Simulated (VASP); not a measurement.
# Al2GaP3 (P31m) in VASP: a series of runs

Al2GaP3 is run at these levels: PBE; tasks: single point, relaxation of cell and atoms.

Everything below comes from runs of VASP 6.6.1. Logs are shortened: lines on timing, memory, paths and dates and some standing lists are left out, and cuts for length are marked.

### Step 1. The cell of the first run

The structure is trigonal, space group P31m (No. 157). The conventional cell has a = 6.446 Å, b = 6.446 Å, c = 6.108 Å, α = 90.00°, β = 90.00°, γ = 120.00°. Al (site symmetry 3m) has 4 P at 2.28 to 2.29 Å within 3.0 Å. Al (site symmetry m) has 4 P at 2.28 to 2.29 Å within 3.0 Å. Ga (site symmetry 3) has 4 P at 2.28 to 2.29 Å within 3.0 Å. P (site symmetry 3) has 3 Al at 2.28 Å and 1 Ga at 2.29 Å within 3.0 Å. P (site symmetry 3m) has 4 Al at 2.28 to 2.29 Å within 3.0 Å. Within 3.0 Å of P (site symmetry m) lie 2 Al at 2.28 to 2.29 Å and 2 Ga at 2.28 Å.

### Step 2. Single point, PBE

INCAR reads:

```
PREC     = Accurate       # precision mode
ENCUT    = 520            # plane-wave cutoff, eV
EDIFF    = 1E-6           # SCF threshold, eV
ISMEAR   = 0              # smearing method
SIGMA    = 0.1            # smearing width, eV
LREAL    = F              # projectors in reciprocal space
LASPH    = T              # aspherical terms in the spheres
NELM     = 60             # most SCF steps
ALGO     = Normal         # electronic algorithm
ISIF     = 2              # what is computed and relaxed
LWAVE    = F              # write WAVECAR
LCHARG   = F              # write CHGCAR
GGA      = PE             # functional
NBANDS   = 46             # bands
```

KPOINTS reads:

```
Automatic mesh
0
Gamma
  3 3 4
```

POSCAR reads:

```
Al2GaP3
1.0
    6.4456619300      0.0000000000      0.0000000000
   -3.2228309700      5.5821069800      0.0000000000
    0.0000000000      0.0000000000      6.1082388900
Al Ga P
4 2 6
Direct
    0.0000000000      0.0000000000      0.0000690000
    0.6666666700      0.6666666700      0.5000690000
    0.3333333300      0.0000000000      0.5000690000
    0.0000000000      0.3333333300      0.5000690000
    0.3333333300      0.6666666700      0.0000690000
    0.6666666700      0.3333333300      0.0000690000
    0.3333333300      0.6666666700      0.3749310100
    0.0000000000      0.0000000000      0.3749310100
    0.6666666700      0.3333333300      0.3749310100
    0.6666666700      0.6666666700      0.8749310100
    0.3333333300      0.0000000000      0.8749310100
    0.0000000000      0.3333333300      0.8749310100
```

Potentials or basis: VASP PAW PBE potentials, release 64 (Al, Ga_d, P).

Command:

```sh
cat potpaw_PBE.64/Al/POTCAR potpaw_PBE.64/Ga_d/POTCAR potpaw_PBE.64/P/POTCAR > POTCAR
mpirun -np 1 vasp_std > vasp.out
```

OUTCAR:

```text
PREC = Accurate
   ENCUT = 520
   EDIFF = 1E-6
   ISMEAR = 0
   LREAL = F
   LASPH = T
   NELM = 60
   ISIF = 2
   GGA = PE

 ion  position               nearest neighbor table
   1  0.000  0.000  0.000-  11 2.28  10 2.28  12 2.28   8 2.29
   2  0.667  0.667  0.500-   8 2.28   7 2.28   9 2.28  10 2.29
   3  0.333  0.000  0.500-   8 2.28   7 2.28   9 2.28  11 2.29
   4  0.000  0.333  0.500-   9 2.28   8 2.28   7 2.28  12 2.29
   5  0.333  0.667  0.000-  11 2.28  12 2.28  10 2.28   7 2.29
   6  0.667  0.333  0.000-  12 2.28  11 2.28  10 2.28   9 2.29
   7  0.333  0.667  0.375-   3 2.28   4 2.28   2 2.28   5 2.29
   8  0.000  0.000  0.375-   3 2.28   2 2.28   4 2.28   1 2.29
   9  0.667  0.333  0.375-   4 2.28   3 2.28   2 2.28   6 2.29
  10  0.667  0.667  0.875-   1 2.28   5 2.28   6 2.28   2 2.29
  11  0.333  0.000  0.875-   1 2.28   5 2.28   6 2.28   3 2.29
  12  0.000  0.333  0.875-   6 2.28   1 2.28   5 2.28   4 2.29

  LATTYP: Found a hexagonal cell.
 ALAT       =     6.4456619300
 C/A-ratio  =     0.9476511422

  Lattice vectors:

 A1 = (   6.4456619300,   0.0000000000,   0.0000000000)
 A2 = (  -3.2228309700,   5.5821069800,   0.0000000000)
 A3 = (   0.0000000000,   0.0000000000,   6.1082388900)

Analysis of symmetry for initial positions (statically):
=====================================================================
 Subroutine PRICEL returns:
 Original cell was already a primitive cell.

 Routine SETGRP: Setting up the symmetry group for a
 hexagonal supercell.

 Subroutine GETGRP returns: Found  6 space group operations
 (whereof  6 operations were pure point group operations)
 out of a pool of 24 trial point group operations.

The static configuration has the point symmetry C_3v.

Analysis of symmetry for dynamics (positions and initial velocities):
=====================================================================
 Subroutine PRICEL returns:
 Original cell was already a primitive cell.

 Routine SETGRP: Setting up the symmetry group for a
 hexagonal supercell.

 Subroutine GETGRP returns: Found  6 space group operations
 (whereof  6 operations were pure point group operations)
 out of a pool of 24 trial point group operations.

The dynamic configuration has the point symmetry C_3v.

 Subroutine INISYM returns: Found  6 space group operations
 (whereof  6 operations are pure point group operations),
[... 110 lines left out ...]
   TEBEG  =    0.0;   TEEND  =   0.0 temperature during run
   PSTRESS=    0.0 pullay stress
   NELECT =      68.0000    total number of electrons
   NUPDOWN=      -1.0000    fix difference up-down
   EMIN   =  10.00;   EMAX   =-10.00  energy-range for DOS
   EFERMI =   0.00;   METHOD = LEGACY
   ISMEAR =     0;   SIGMA  =   0.10  broadening in eV -4-tet -1-fermi 0-gaus
   EFERMI_NEDOS =   21; number of points for ismear=-14 and -15
   IALGO  =     38    algorithm
   IMIX   =      4    mixing-type and parameters
     AMIX     =   0.40;   BMIX     =  1.00
     AMIX_MAG =   1.60;   BMIX_MAG =  1.00
  volume/ion in A,a.u.               =      18.31       123.59
  Fermi-wavevector in a.u.,A,eV,Ry     =   1.107262  2.092423 16.681153  1.226030
  Thomas-Fermi vector in A             =   2.243774
   LORBIT       =      0    0 simple, 1 ext, 2 COOP (PROOUT), +10 PAW based schemes
   GGA     = PE    functional components
   LHFCALC =     F    Hartree Fock is set to
   AEXX    =    0.0000 exact exchange contribution
   IVDW    =     0    specifies the selected vdW correction
   LEPSILON=     F    determine dielectric tensor
   LRPA    =     F    only Hartree local field effects (RPA)
 non-spin polarized calculation
 Gauss-broadening in eV      SIGMA  =   0.10
  energy-cutoff  :      520.00
  volume of cell :      219.78
 maximum number of plane-waves:      5988
   NGX = 23   NGY = 23   NGZ = 23

 number of electron      67.9999982 magnetization

 Free energy of the ion-electron system (eV)
  ---------------------------------------------------
  ext. energy  EPLUGINS =         0.00000000
  ---------------------------------------------------
  free energy    TOTEN  =       -58.46620825 eV

  energy without entropy =      -58.46620825  energy(sigma->0) =      -58.46620825

 E-fermi :   6.1824     XC(G=0):  -9.8422

 val. band max:        5.7526584155   @ k =   0.0000   0.0000   0.0000
 cond. band min:       7.4422719141   @ k =   0.3333   0.3333   0.2500
 fundamental gap:      1.6896134986
 Fermi energy:         6.1824045521

 k-point     1 :       0.0000    0.0000    0.0000
  band No.  band energies     occupation
      1      -8.8458      2.00000
      2      -8.8458      2.00000
      3      -8.8295      2.00000
      4      -8.7759      2.00000
      5      -8.7575      2.00000
      6      -8.7575      2.00000
[... 479 lines left out ...]
     45       9.9186      0.00000
     46      10.2101      0.00000

------------------------ aborting loop because EDIFF is reached ----------------------------------------

  FORCE on cell =-STRESS in cart. coord.  units (eV):
  Direction    XX          YY          ZZ          XY          YZ          ZX
  --------------------------------------------------------------------------------------
  -------------------------------------------------------------------------------------
  Total       18.8327723     18.8327723     19.3579992     -0.0000000      0.0000000     -0.0000000
  in kB      137.2913402    137.2913405    141.1202568     -0.0000001      0.0000000     -0.0000000
  external PRESSURE =     138.5676458 kB  Pullay stress =       0.0000000 kB

 VOLUME and BASIS-vectors are now :
 -----------------------------------------------------------------------------
  energy-cutoff  :      520.00
  volume of cell :      219.78
      direct lattice vectors                 reciprocal lattice vectors
     6.445661930  0.000000000  0.000000000     0.155143104  0.089571913  0.000000000
    -3.222830970  5.582106980  0.000000000     0.000000000  0.179143826  0.000000000
     0.000000000  0.000000000  6.108238890     0.000000000  0.000000000  0.163713309

 POSITION                                       TOTAL-FORCE (eV/Angst)
 -----------------------------------------------------------------------------------
      0.00000      0.00000      0.00042        -0.000000      0.000000      0.061811
      2.14855      3.72140      3.05454        -0.005719     -0.009905     -0.006695
      2.14855      0.00000      3.05454         0.011438      0.000000     -0.006695
     -1.07428      1.86070      3.05454        -0.005719      0.009905     -0.006695
     -0.00000      3.72140      0.00042        -0.000000      0.000000      0.083432
      3.22283      1.86070      0.00042        -0.000000      0.000000      0.083432
     -0.00000      3.72140      2.29017        -0.000000      0.000000      0.008258
      0.00000      0.00000      2.29017        -0.000000      0.000000     -0.045536
      3.22283      1.86070      2.29017        -0.000000      0.000000      0.008258
      2.14855      3.72140      5.34429        -0.004765     -0.008254     -0.059857
      2.14855      0.00000      5.34429         0.009531      0.000000     -0.059857
     -1.07428      1.86070      5.34429        -0.004765      0.008254     -0.059857
 -----------------------------------------------------------------------------------
    total drift:                               -0.000002     -0.000004     -0.000479

  FREE ENERGIE OF THE ION-ELECTRON SYSTEM (eV)
  ---------------------------------------------------
  free  energy   TOTEN  =       -58.4662082520 eV

  energy  without entropy=      -58.4662082519  energy(sigma->0) =      -58.46620825
```

stdout:

```text
POSCAR found type information on POSCAR AlGaP
 POSCAR found :  3 types and      12 ions
 scaLAPACK will be used
 LDA part: xc-table for (Slater+PW92), standard interpolation
 POSCAR, INCAR and KPOINTS ok, starting setup
 FFT: planning ... GRIDC
 FFT: planning ... GRID_SOFT
 FFT: planning ... GRID
 WAVECAR not read
 entering main loop
```

Wall time 94 s (1 thread of AMD EPYC 7R13 (Zen 3), shared host); peak memory 0.33 GiB.

Results:

| Property | Result |
| --- | --- |
| Free energy | -58.4662 eV |
| Pressure | 13.9 GPa |
| Largest force | 0.083 eV/Å |
| Band gap on the k mesh | 1.69 eV (least direct gap 1.89 eV) |

Forces on the atoms (eV/Å):
```
Al   0.000  0.000  0.062
Al  -0.006 -0.010 -0.007
Al   0.011  0.000 -0.007
Al  -0.006  0.010 -0.007
Ga   0.000  0.000  0.083
Ga   0.000  0.000  0.083
P    0.000  0.000  0.008
P    0.000  0.000 -0.046
P    0.000  0.000  0.008
P   -0.005 -0.008 -0.060
P    0.010  0.000 -0.060
P   -0.005  0.008 -0.060
```

Levels at points of the mesh, in eV from the valence-band top:
| k point | band 32 | band 33 | band 34 | band 35 | band 36 | band 37 |
| --- | --- | --- | --- | --- | --- | --- |
| (0.00, 0.00, 0.00) | -0.15 | 0.00 | 0.00 | 1.89 | 1.89 | 2.28 |
| (0.00, 0.00, 0.50) | -0.74 | -0.55 | -0.55 | 2.59 | 2.62 | 3.24 |

Caveat: the cell stands under pressure.

### Step 3. Single point, PBE

This run uses another cell than the first one, of 20.86 Å³/atom.

INCAR reads:

```
PREC = Accurate ; ENCUT = 520
EDIFF = 1E-6 ; ISMEAR = 0
SIGMA = 0.1 ; LREAL = F
LASPH = T ; NELM = 80
ALGO = Normal ; ISIF = 2
LWAVE = F ; LCHARG = T
GGA = PE ; LELF = T
LVHAR = T ; NBANDS = 46
```

KPOINTS reads:

```
regular mesh
0
Gamma
  3 3 4
```

POSCAR reads:

```
Al2GaP3
1.0
    6.7250033012      0.0000000030      0.0000000000
   -3.3625016532      5.8240236978      0.0000000000
    0.0000000000      0.0000000000      6.3905798714
Al Ga P
4 2 6
Direct
    0.0000000000      0.0000000000      0.0004587415
    0.6667448045      0.6667448045      0.4998097191
    0.3332551955      0.0000000000      0.4998097191
    0.0000000000      0.3332551955      0.4998097191
    0.3333333333      0.6666666667      0.0011484276
    0.6666666667      0.3333333333      0.0011484276
    0.3333333333      0.6666666667      0.3757263002
    0.0000000000      0.0000000000      0.3743646742
    0.6666666667      0.3333333333      0.3757263002
    0.6670007296      0.6670007296      0.8739993438
    0.3329992704      0.0000000000      0.8739993438
    0.0000000000      0.3329992704      0.8739993438
```

Potentials or basis: VASP PAW PBE potentials, release 64 (Al, Ga_d, P).

Command:

```sh
cat potpaw_PBE.64/Al/POTCAR potpaw_PBE.64/Ga_d/POTCAR potpaw_PBE.64/P/POTCAR > POTCAR
mpirun -np 1 vasp_std > vasp.out
```

OUTCAR:

```text
PREC = Accurate
   ENCUT = 520
   EDIFF = 1E-6
   ISMEAR = 0
   LREAL = F
   LASPH = T
   NELM = 80
   ISIF = 2
   GGA = PE

 ion  position               nearest neighbor table
   1  0.000  0.000  0.000-  10 2.38  12 2.38  11 2.38   8 2.39
   2  0.667  0.667  0.500-   9 2.38   7 2.38   8 2.38  10 2.39
   3  0.333  0.000  0.500-   7 2.38   9 2.38   8 2.38  11 2.39
   4  0.000  0.333  0.500-   9 2.38   7 2.38   8 2.38  12 2.39
   5  0.333  0.667  0.001-  11 2.39  12 2.39  10 2.39   7 2.39
   6  0.667  0.333  0.001-  12 2.39  11 2.39  10 2.39   9 2.39
   7  0.333  0.667  0.376-   3 2.38   4 2.38   2 2.38   5 2.39
   8  0.000  0.000  0.374-   2 2.38   4 2.38   3 2.38   1 2.39
   9  0.667  0.333  0.376-   4 2.38   3 2.38   2 2.38   6 2.39
  10  0.667  0.667  0.874-   1 2.38   6 2.39   5 2.39   2 2.39
  11  0.333  0.000  0.874-   1 2.38   5 2.39   6 2.39   3 2.39
  12  0.000  0.333  0.874-   1 2.38   6 2.39   5 2.39   4 2.39

  LATTYP: Found a hexagonal cell.
 ALAT       =     6.7250033012
 C/A-ratio  =     0.9502716334

  Lattice vectors:

 A1 = (   6.7250033012,   0.0000000030,   0.0000000000)
 A2 = (  -3.3625016532,   5.8240236978,   0.0000000000)
 A3 = (   0.0000000000,   0.0000000000,   6.3905798714)

Analysis of symmetry for initial positions (statically):
=====================================================================
 Subroutine PRICEL returns:
 Original cell was already a primitive cell.

 Routine SETGRP: Setting up the symmetry group for a
 hexagonal supercell.

 Subroutine GETGRP returns: Found  6 space group operations
 (whereof  6 operations were pure point group operations)
 out of a pool of 24 trial point group operations.

The static configuration has the point symmetry C_3v.

Analysis of symmetry for dynamics (positions and initial velocities):
=====================================================================
 Subroutine PRICEL returns:
[... 144 lines left out ...]
   LRPA    =     F    only Hartree local field effects (RPA)
 non-spin polarized calculation
 Gauss-broadening in eV      SIGMA  =   0.10
  energy-cutoff  :      520.00
  volume of cell :      250.30
 maximum number of plane-waves:      6792
 NGX is ok and might be reduce to    50

 number of electron      68.0000012 magnetization

 Free energy of the ion-electron system (eV)
  ---------------------------------------------------
  ext. energy  EPLUGINS =         0.00000000
  ---------------------------------------------------
  free energy    TOTEN  =       -59.65421583 eV

  energy without entropy =      -59.65421583  energy(sigma->0) =      -59.65421583

 E-fermi :   4.8850     XC(G=0):  -9.3012

 val. band max:        4.4583250054   @ k =   0.0000   0.0000   0.0000
 cond. band min:       6.1615795252   @ k =   0.3333   0.3333   0.2500
 fundamental gap:      1.7032545198
 Fermi energy:         4.8849720049

 k-point     1 :       0.0000    0.0000    0.0000
  band No.  band energies     occupation
      1      -9.9140      2.00000
      2      -9.9139      2.00000
      3      -9.9020      2.00000
      4      -9.8692      2.00000
      5      -9.8586      2.00000
      6      -9.8586      2.00000
[... 479 lines left out ...]
     45       8.5270      0.00000
     46       8.7397      0.00000

------------------------ aborting loop because EDIFF is reached ----------------------------------------

  FORCE on cell =-STRESS in cart. coord.  units (eV):
  Direction    XX          YY          ZZ          XY          YZ          ZX
  --------------------------------------------------------------------------------------
  -------------------------------------------------------------------------------------
  Total        0.1095746      0.1095746     -0.0862495     -0.0000000      0.0000000      0.0000000
  in kB        0.7013983      0.7013983     -0.5520917     -0.0000000      0.0000000      0.0000000
  external PRESSURE =       0.2835683 kB  Pullay stress =       0.0000000 kB

 VOLUME and BASIS-vectors are now :
 -----------------------------------------------------------------------------
  energy-cutoff  :      520.00
  volume of cell :      250.30
      direct lattice vectors                 reciprocal lattice vectors
     6.725003301  0.000000003  0.000000000     0.148698812  0.085851299  0.000000000
    -3.362501653  5.824023698  0.000000000    -0.000000000  0.171702598  0.000000000
     0.000000000  0.000000000  6.390579871     0.000000000  0.000000000  0.156480323

 POSITION                                       TOTAL-FORCE (eV/Angst)
 -----------------------------------------------------------------------------------
      0.00000      0.00000      0.00293         0.000000      0.000000     -0.004487
      2.24193      3.88314      3.19407        -0.000200     -0.000346     -0.005828
      2.24114      0.00000      3.19407         0.000399      0.000000     -0.005828
     -1.12057      1.94089      3.19407        -0.000200      0.000346     -0.005828
     -0.00000      3.88268      0.00734         0.000000     -0.000000     -0.008758
      3.36250      1.94134      0.00734         0.000000     -0.000000     -0.008758
     -0.00000      3.88268      2.40111         0.000000      0.000000      0.010272
      0.00000      0.00000      2.39241         0.000000      0.000000      0.001778
      3.36250      1.94134      2.40111         0.000000      0.000000      0.010272
      2.24279      3.88463      5.58536         0.004154      0.007195      0.005721
      2.23942      0.00000      5.58536        -0.008308     -0.000000      0.005721
     -1.11971      1.93940      5.58536         0.004154     -0.007195      0.005721
 -----------------------------------------------------------------------------------
    total drift:                               -0.000002     -0.000003     -0.000760

  FREE ENERGIE OF THE ION-ELECTRON SYSTEM (eV)
  ---------------------------------------------------
  free  energy   TOTEN  =       -59.6542158277 eV

  energy  without entropy=      -59.6542158277  energy(sigma->0) =      -59.65421583
```

stdout:

```text
POSCAR found type information on POSCAR AlGaP
 POSCAR found :  3 types and      12 ions
 scaLAPACK will be used
 LDA part: xc-table for (Slater+PW92), standard interpolation
 POSCAR, INCAR and KPOINTS ok, starting setup
 FFT: planning ... GRIDC
 FFT: planning ... GRID_SOFT
 FFT: planning ... GRID
 WAVECAR not read
 entering main loop
```

It took 1.8 min on 1 thread of AMD EPYC 7R13 (Zen 3), shared host; peak memory 0.35 GiB.

Results:

```
Free energy            : -59.6542 eV
Pressure               : 0.0 GPa
Largest force          : 0.010 eV/Å
Band gap on the k mesh : 1.70 eV (least direct gap 1.85 eV)
```

Forces in eV/Å, atoms in the order of the input:
```
Al   0.000  0.000 -0.004
Al   0.000  0.000 -0.006
Al   0.000  0.000 -0.006
Al   0.000  0.000 -0.006
Ga   0.000  0.000 -0.009
Ga   0.000  0.000 -0.009
P    0.000  0.000  0.010
P    0.000  0.000  0.002
P    0.000  0.000  0.010
P    0.004  0.007  0.006
P   -0.008  0.000  0.006
P    0.004 -0.007  0.006
```

Stress tensor (GPa, compression positive):
```
 0.07  0.00  0.00
 0.00  0.07  0.00
 0.00  0.00 -0.06
```

Levels at points of the mesh, in eV from the valence-band top:
| k point | band 30 | band 31 | band 32 | band 33 | band 34 | band 35 | band 36 | band 37 | band 38 | band 39 |
| --- | --- | --- | --- | --- | --- | --- | --- | --- | --- | --- |
| (0.00, 0.00, 0.00) | -1.01 | -1.01 | -0.16 | 0.00 | 0.00 | 1.85 | 2.27 | 2.27 | 2.76 | 4.04 |
| (0.00, 0.00, 0.50) | -1.36 | -0.66 | -0.66 | -0.46 | -0.46 | 2.31 | 2.47 | 3.00 | 3.04 | 3.08 |

[end of part 1 of 2]
